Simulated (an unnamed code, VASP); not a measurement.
**CdRe2 in VASP and in the unnamed code**

```xyz
6
Lattice="0.0000 3.8113 3.8113 3.8113 0.0000 3.8113 3.8113 3.8113 0.0000" Properties=species:S:1:pos:R:3 pbc="T T T"
Cd    0.0000    0.0000    0.0000
Cd    1.9057    1.9057    1.9057
Re    4.7642    4.7642    4.7642
Re    4.7642    2.8585    2.8585
Re    2.8585    2.8585    4.7642
Re    2.8585    4.7642    2.8585
```

Change from the starting cell: species swapped into the ErPt2 type (Fd-3m, No. 227).

Alike in both runs: task single point; functional PBE; k mesh 4 × 4 × 4; occupations gaussian, width 0.1 eV; no spin polarisation.

|  | VASP | unnamed code |
| --- | --- | --- |
| version | VASP 6.6.1 | unnamed code |
| potentials or method | VASP PAW PBE potentials, release 64 (Cd, Re) | scalar-relativistic, plane waves, PAW |
| plane-wave cutoff (eV) | 520 | 420 |
| valence electrons in the cell | 52 | 100 |

|  | VASP | unnamed code | unnamed code less VASP |
| --- | --- | --- | --- |
| gap on the k mesh at the Fermi level (eV) | none | none | - |
| pressure (GPa) | -10.8 | -10.6 | +0.24 |

A gap of «none» marks a metal or a gap that the smearing closes. VASP's potentials hold 52 valence electrons a cell and the unnamed code's 100, so a difference there can come from the potentials and not from the codes.

Spin-orbit coupling is off throughout.

How long it took:

- unnamed code: 4.7 s of wall time on 1 thread of an Arm Neoverse V1, started by `dft run input.yaml --threads 1 --pin off --max-ram 2048MiB --backend cpu --events-out ev --progress --plain --runs-dir out`.

Each time is that of a single run on a shared host, so it is rough. A run may also have computed things that aren't shown. The unnamed code was a development build. These times show the scale of the cost.
